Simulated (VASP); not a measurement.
Wanted: the native input for a VASP 6.6.1 run.

```
Task                   : single point
Functional             : PBEsol
Potentials or basis    : VASP PAW PBE potentials, release 64 (P)
Cutoff                 : 520 eV
k mesh                 : 16 × 16 × 12
Occupations            : gaussian, width 0.15 eV
Spin                   : no spin polarisation
Dipole correction      : no
Further INCAR settings : ALGO = Normal; EDIFF = 1e-07; NBANDS = 18
```

The structure of P lies in POSCAR:

```
P
1.0
    1.6587070759     -5.1453559977      0.0000000000
    1.6587070759      5.1453559977      0.0000000000
    0.0000000000      0.0000000000      4.1971725448
P
4
Direct
    0.0949994535      0.9050005465      0.9940083787
    0.5949994535      0.4050005465      0.5059916213
    0.9050005465      0.0949994535      0.0059916213
    0.4050005465      0.5949994535      0.4940083787
```

This cell differs from its parent crystal: atoms displaced along a vibrational mode.

The input as run:

INCAR

```
ALGO = Normal ; EDIFF = 1E-7
ENCUT = 520 ; GGA = PS
ISIF = 2 ; ISMEAR = 0
LASPH = True ; LCHARG = False
LREAL = False ; LWAVE = False
NBANDS = 18 ; NELM = 100
PREC = Accurate ; SIGMA = 0.15
```

KPOINTS

```
k-points
0
Gamma
  16 16 12
```

Potentials or basis: VASP PAW PBE potentials, release 64 (P).

Run with:

```bash
$ cat potpaw_PBE.64/P/POTCAR > POTCAR
$ mpirun -np 1 vasp_std > vasp.out
```

Results of the run:

* Pressure: 5.5 GPa
* Largest force: 4.023 eV/Å
* Band gap on the k mesh: zero (bands 10 and 11 overlap by 2.33 eV)

Caveat: the cell differs from its parent crystal (atoms displaced along a vibrational mode); the stress differs along the axes, from -12 to 33 GPa; the PAW data sets were made with another functional, which shifts forces and pressure a little.

Wall time 5.1 min on 1 thread of Intel(R) Xeon(R) 6975P-C (Granite Rapids) (shared host), peak memory 0.55 GiB.
